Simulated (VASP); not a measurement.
# Ti3Zn in VASP: single point with PBE

Aim: the single point of Ti3Zn with PBE.

Program: VASP 6.6.1. These are calculated values, not measurements. Logs are shortened: lines on timing, memory, paths and dates and some standing lists are left out, and cuts for length are marked.

### Step 1. The cell of the first run

The cell holds a slab with vacuum, 8 atoms: a = 3.021 Å, b = 3.021 Å, c = 30.410 Å, α = 90.00°, β = 90.00°, γ = 90.00°.

### Step 2. Single point, PBE

The input, INCAR:

```
SYSTEM = Ti3Zn
ALGO     = Normal         ! electronic algorithm
DIPOL    = 0.5 0.5 0.500
EDIFF    = 1E-6           ! SCF threshold, eV
ENCUT    = 400            ! plane-wave cutoff, eV
GGA      = PE             ! functional
GGA_COMPAT= .False.      
IDIPOL   = 3            
ISIF     = 2              ! what is computed and relaxed
ISMEAR   = 0              ! smearing method
LASPH    = .True.         ! aspherical terms in the spheres
LCHARG   = .True.         ! write CHGCAR
LDIPOL   = .True.       
LELF     = .True.         ! ELF
LREAL    = .False.        ! projectors in reciprocal space
LVACPOTAV= .True.       
LVHAR    = .True.       
LWAVE    = .False.        ! write WAVECAR
NBANDS   = 58             ! bands
NELM     = 120            ! most SCF steps
NELMDL   = -8           
PREC     = Accurate       ! precision mode
SIGMA    = 0.1            ! smearing width, eV
```

The input, KPOINTS:

```
k-points
0
Gamma
  16 16 1
  0 0 0
```

The input, POSCAR:

```
Ti3Zn
1.0
    3.0210253200      0.0000000000      0.0000000000
    0.0000000000      3.0210253200      0.0000000000
    0.0000000000      0.0000000000     30.4103531941
Ti Zn
6 2
Direct
    0.5000000000      0.5000000000      0.2959518406
    0.0000000000      0.0000000000      0.3559975504
    0.0000000000      0.0000000000      0.4699771501
    0.5000000000      0.5000000000      0.5303537725
    0.5000000000      0.5000000000      0.6453243726
    0.0000000000      0.0000000000      0.7029046275
    0.5000000000      0.5000000000      0.4129873502
    0.0000000000      0.0000000000      0.5878526035
```

Potentials or basis: VASP PAW PBE potentials, release 64 (Ti_sv, Zn).

Run with:

```sh
cat potpaw_PBE.64/Ti_sv/POTCAR potpaw_PBE.64/Zn/POTCAR > POTCAR
mpirun -np 1 vasp_std > vasp.out
```

OUTCAR:

```text
SYSTEM = Ti3Zn
   EDIFF = 1E-6
   ENCUT = 400
   GGA = PE
   ISIF = 2
   ISMEAR = 0
   LASPH = .True.
   LREAL = .False.
   NELM = 120
   NELMDL = -8
   PREC = Accurate

 ion  position               nearest neighbor table
   1  0.500  0.500  0.296-   2 2.81   2 2.81   2 2.81   2 2.81
   2  0.000  0.000  0.356-   7 2.75   7 2.75   7 2.75   7 2.75   1 2.81   1 2.81   1 2.81   1 2.81

   3  0.000  0.000  0.470-   7 2.75   7 2.75   7 2.75   7 2.75   4 2.82   4 2.82   4 2.82   4 2.82

   4  0.500  0.500  0.530-   8 2.76   8 2.76   8 2.76   8 2.76   3 2.82   3 2.82   3 2.82   3 2.82

   5  0.500  0.500  0.645-   8 2.76   8 2.76   8 2.76   8 2.76   6 2.76   6 2.76   6 2.76   6 2.76

   6  0.000  0.000  0.703-   5 2.76   5 2.76   5 2.76   5 2.76
   7  0.500  0.500  0.413-   2 2.75   2 2.75   2 2.75   2 2.75   3 2.75   3 2.75   3 2.75   3 2.75

   8  0.000  0.000  0.588-   5 2.76   5 2.76   5 2.76   5 2.76   4 2.76   4 2.76   4 2.76   4 2.76

  LATTYP: Found a simple tetragonal cell.
 ALAT       =     3.0210253200
 C/A-ratio  =    10.0662357885

  Lattice vectors:

 A1 = (   3.0210253200,   0.0000000000,   0.0000000000)
 A2 = (   0.0000000000,   3.0210253200,   0.0000000000)
 A3 = (   0.0000000000,   0.0000000000,  30.4103531941)

Analysis of symmetry for initial positions (statically):
=====================================================================
 Subroutine PRICEL returns:
 Original cell was already a primitive cell.

 Routine SETGRP: Setting up the symmetry group for a
 simple tetragonal supercell.

 Subroutine GETGRP returns: Found  8 space group operations
 (whereof  8 operations were pure point group operations)
 out of a pool of 16 trial point group operations.

The static configuration has the point symmetry C_4v.

Analysis of symmetry for dynamics (positions and initial velocities):
=====================================================================
 Subroutine PRICEL returns:
 Original cell was already a primitive cell.

 Routine SETGRP: Setting up the symmetry group for a
 simple tetragonal supercell.

 Subroutine GETGRP returns: Found  8 space group operations
 (whereof  8 operations were pure point group operations)
 out of a pool of 16 trial point group operations.

The dynamic configuration has the point symmetry C_4v.

 Subroutine INISYM returns: Found  8 space group operations
 (whereof  8 operations are pure point group operations),
 and found     1 'primitive' translations

----------------------------------------------------------------------------------------

                                     Primitive cell

  volume of cell :     277.5429

  direct lattice vectors                    reciprocal lattice vectors
     3.021025320  0.000000000  0.000000000     0.331013445  0.000000000  0.000000000
     0.000000000  3.021025320  0.000000000     0.000000000  0.331013445  0.000000000
     0.000000000  0.000000000 30.410353194     0.000000000  0.000000000  0.032883538

  length of vectors
     3.021025320  3.021025320 30.410353194     0.331013445  0.331013445  0.032883538

  position of ions in fractional coordinates (direct lattice)
     0.500000000  0.500000000  0.295951841
     0.000000000  0.000000000  0.355997550
     0.000000000  0.000000000  0.469977150
     0.500000000  0.500000000  0.530353772
     0.500000000  0.500000000  0.645324373
     0.000000000  0.000000000  0.702904627
     0.500000000  0.500000000  0.412987350
     0.000000000  0.000000000  0.587852603

  ion indices of the primitive-cell ions
   primitive index   ion index
                 1           1
                 2           2
                 3           3
                 4           4
                 5           5
                 6           6
                 7           7
                 8           8

----------------------------------------------------------------------------------------

 KPOINTS: k-points

Automatic generation of k-mesh.
 Grid dimensions read from file:
 generate k-points for:   16   16    1

 Generating k-lattice:

  Cartesian coordinates                     Fractional coordinates (reciprocal lattice)
     0.020688340  0.000000000  0.000000000     0.062500000  0.000000000  0.000000000
     0.000000000  0.020688340  0.000000000     0.000000000  0.062500000  0.000000000
     0.000000000  0.000000000  0.032883538     0.000000000  0.000000000  1.000000000

  Length of vectors
     0.020688340  0.020688340  0.032883538

  Shift w.r.t. Gamma in fractional coordinates (k-lattice)
     0.000000000  0.000000000  0.000000000

 Subroutine IBZKPT returns following result:
 ===========================================

 Found     45 irreducible k-points:

 Following reciprocal coordinates:
            Coordinates               Weight
  0.000000  0.000000  0.000000      1.000000
  0.062500  0.000000  0.000000      4.000000
  0.125000  0.000000  0.000000      4.000000
  0.187500  0.000000  0.000000      4.000000
  0.250000  0.000000  0.000000      4.000000
  0.312500  0.000000  0.000000      4.000000
[... 16 lines left out ...]
  0.437500  0.125000  0.000000      8.000000
  0.500000  0.125000  0.000000      4.000000
 [... further k-points ...]
   k-points           NKPTS =     45   k-points in BZ     NKDIM =     45   number of bands    NBANDS=     58
   number of dos      NEDOS =    301   number of ions     NIONS =      8
   total plane-waves  NPLWV =  80000
   dimension x,y,z NGX =    20 NGY =   20 NGZ =  200
   dimension x,y,z NGXF=    40 NGYF=   40 NGZF=  400
   ions per type =               6   2
   NGX,Y,Z   is equivalent  to a cutoff of  11.01, 11.01, 10.93 a.u.
   NGXF,Y,Z  is equivalent  to a cutoff of  22.01, 22.01, 21.87 a.u.
 SYSTEM =  Ti3Zn
   PREC   = accura    normal or accurate (medium, high low for compatibility)
   ISTART =      0    job   : 0-new  1-cont  2-samecut
   ICHARG =      2    charge: 1-file 2-atom 10-const
   ISPIN  =      1    spin polarized calculation?
   LNONCOLLINEAR =      F non collinear calculations
   LSORBIT =      F    spin-orbit coupling
   LASPH  =      T    aspherical Exc in radial PAW
   ENCUT  =  400.0 eV  29.40 Ry    5.42 a.u.   4.93  4.93 49.59*2*pi/ulx,y,z
   NELM   =    120;   NELMIN=  2; NELMDL= -8     # of ELM steps
   EDIFF  = 0.1E-05   stopping-criterion for ELM
   LREAL  =      F    real-space projection
   EDIFFG = 0.1E-04   stopping-criterion for IOM
   NSW    =      0    number of steps for IOM
   IBRION =     -1    ionic relax: 0-MD 1-quasi-New 2-CG
   NFREE  =      0    steps in history (QN), initial steepest desc. (CG)
   ISIF   =      2    stress and relaxation
   ISYM   =      2    0-nonsym 1-usesym 2-fastsym
   POTIM  = 0.5000    time-step for ionic-motion
   TEBEG  =    0.0;   TEEND  =   0.0 temperature during run
   PSTRESS=    0.0 pullay stress
   NELECT =      96.0000    total number of electrons
   NUPDOWN=      -1.0000    fix difference up-down
   EMIN   =  10.00;   EMAX   =-10.00  energy-range for DOS
   EFERMI =   0.00;   METHOD = LEGACY
   ISMEAR =     0;   SIGMA  =   0.10  broadening in eV -4-tet -1-fermi 0-gaus
   EFERMI_NEDOS =   21; number of points for ismear=-14 and -15
   IALGO  =     38    algorithm
   IMIX   =      4    mixing-type and parameters
     AMIX     =   0.40;   BMIX     =  1.00
     AMIX_MAG =   1.60;   BMIX_MAG =  1.00
  volume/ion in A,a.u.               =      34.69       234.12
  Fermi-wavevector in a.u.,A,eV,Ry     =   1.149181  2.171638 17.968091  1.320617
  Thomas-Fermi vector in A             =   2.285852
   LORBIT       =      0    0 simple, 1 ext, 2 COOP (PROOUT), +10 PAW based schemes
   GGA     = PE    functional components
   LHFCALC =     F    Hartree Fock is set to
   AEXX    =    0.0000 exact exchange contribution
   IVDW    =     0    specifies the selected vdW correction
   LEPSILON=     F    determine dielectric tensor
   LRPA    =     F    only Hartree local field effects (RPA)
 non-spin polarized calculation
 Gauss-broadening in eV      SIGMA  =   0.10
  energy-cutoff  :      400.00
  volume of cell :      277.54
 maximum number of plane-waves:      5090
 NGX is ok and might be reduce to    20
   NGX =  9   NGY =  9   NGZ = 99

 dipolmoment           0.000000      0.000000      0.001593 electrons x Angstroem

 number of electron      95.9999843 magnetization

 dipolmoment           0.000000      0.000000     -0.003072 electrons x Angstroem

 Free energy of the ion-electron system (eV)
  ---------------------------------------------------
  ext. energy  EPLUGINS =         0.00000000
  ---------------------------------------------------
  free energy    TOTEN  =       -48.26023492 eV

  energy without entropy =      -48.19872270  energy(sigma->0) =      -48.22947881

 E-fermi :   1.5769     XC(G=0):  -6.2504

 val. band max:        1.5737253463   @ k =   0.5000   0.3750   0.0000
 cond. band min:       1.5793515208   @ k =   0.4375   0.0625   0.0000
 fundamental gap:      0.0056261745
 Fermi energy:         1.5768975822

 k-point     1 :       0.0000    0.0000    0.0000
  band No.  band energies     occupation
      1     -55.4795      2.00000
      2     -55.4424      2.00000
      3     -55.3551      2.00000
      4     -55.2541      2.00000
      5     -55.2403      2.00000
      6     -55.1986      2.00000
[... 50 lines left out ...]
     57       3.5261      0.00000
     58       3.6295      0.00000

 k-point     2 :       0.0625    0.0000    0.0000
  band No.  band energies     occupation
      1     -55.4779      2.00000
      2     -55.4406      2.00000
      3     -55.3530      2.00000
      4     -55.2537      2.00000
      5     -55.2404      2.00000
      6     -55.1984      2.00000
[... 50 lines left out ...]
     57       3.3878      0.00000
     58       3.4893      0.00000
[... 1279 lines left out ...]
     57       2.5261      0.00000
     58       2.5833      0.00000

 k-point    24 :       0.5000    0.1250    0.0000
  band No.  band energies     occupation
      1     -55.4346      2.00000
      2     -55.3906      2.00000
      3     -55.2701      2.00000
      4     -55.2668      2.00000
      5     -55.2410      2.00000
      6     -55.1922      2.00000
[... 50 lines left out ...]
     57       2.5216      0.00000
     58       2.6286      0.00000

 [... further k-points ...]

------------------------ aborting loop because EDIFF is reached ----------------------------------------

  FORCE on cell =-STRESS in cart. coord.  units (eV):
  Direction    XX          YY          ZZ          XY          YZ          ZX
  --------------------------------------------------------------------------------------
  -------------------------------------------------------------------------------------
  Total       -2.4792333     -2.4792333     -0.9798923      0.0000000      0.0000000      0.0000000
  in kB      -14.3119161    -14.3119161     -5.6566422      0.0000000      0.0000000      0.0000000
  external PRESSURE =     -11.4268248 kB  Pullay stress =       0.0000000 kB

 VOLUME and BASIS-vectors are now :
 -----------------------------------------------------------------------------
  energy-cutoff  :      400.00
  volume of cell :      277.54
      direct lattice vectors                 reciprocal lattice vectors
     3.021025320  0.000000000  0.000000000     0.331013445  0.000000000  0.000000000
     0.000000000  3.021025320  0.000000000     0.000000000  0.331013445  0.000000000
     0.000000000  0.000000000 30.410353194     0.000000000  0.000000000  0.032883538

 POSITION                                       TOTAL-FORCE (eV/Angst)
 -----------------------------------------------------------------------------------
      1.51051      1.51051      9.00000        -0.000000      0.000000      0.397267
      0.00000      0.00000     10.82601        -0.000000      0.000000     -0.485564
      0.00000      0.00000     14.29217        -0.000000      0.000000      0.058514
      1.51051      1.51051     16.12825        -0.000000      0.000000     -0.001983
      1.51051      1.51051     19.62454        -0.000000     -0.000000     -0.002250
      0.00000      0.00000     21.37558        -0.000000      0.000000      0.021104
      1.51051      1.51051     12.55909        -0.000000     -0.000000      0.020218
      0.00000      0.00000     17.87681         0.000000      0.000000     -0.007306
 -----------------------------------------------------------------------------------
    total drift:                               -0.000000      0.000000      0.006306

  FREE ENERGIE OF THE ION-ELECTRON SYSTEM (eV)
  ---------------------------------------------------
  free  energy   TOTEN  =       -48.2602349171 eV

  energy  without entropy=      -48.1987226977  energy(sigma->0) =      -48.22947881

 vacuum level on the upper side and lower side of the slab         5.266         5.326
```

It took 15 min on 1 thread of AMD EPYC 9R45 (Zen 5), shared host; peak memory 0.48 GiB.

Results:

| Quantity | Value |
| --- | --- |
| Free energy | -48.2602 eV |
| Largest force | 0.486 eV/Å |
| Band gap on the k mesh | zero (bands 48 and 49 overlap by 0.82 eV) |

Forces on the atoms (eV/Å):
```
Ti   0.000  0.000  0.397
Ti   0.000  0.000 -0.486
Ti   0.000  0.000  0.059
Ti   0.000  0.000 -0.002
Ti   0.000  0.000 -0.002
Ti   0.000  0.000  0.021
Zn   0.000  0.000  0.020
Zn   0.000  0.000 -0.007
```

Levels at points of the mesh, in eV from the Fermi level:
| k point | band 46 | band 47 | band 48 | band 49 | band 50 | band 51 |
| --- | --- | --- | --- | --- | --- | --- |
| (0.00, 0.00, 0.00) | 0.05 | 0.07 | 0.39 | 0.42 | 0.56 | 0.79 |
| (0.50, 0.00, 0.00) | -0.56 | 0.19 | 0.20 | 0.51 | 0.51 | 0.55 |
| (0.50, 0.50, 0.00) | -0.91 | -0.56 | -0.56 | 0.16 | 0.16 | 1.38 |
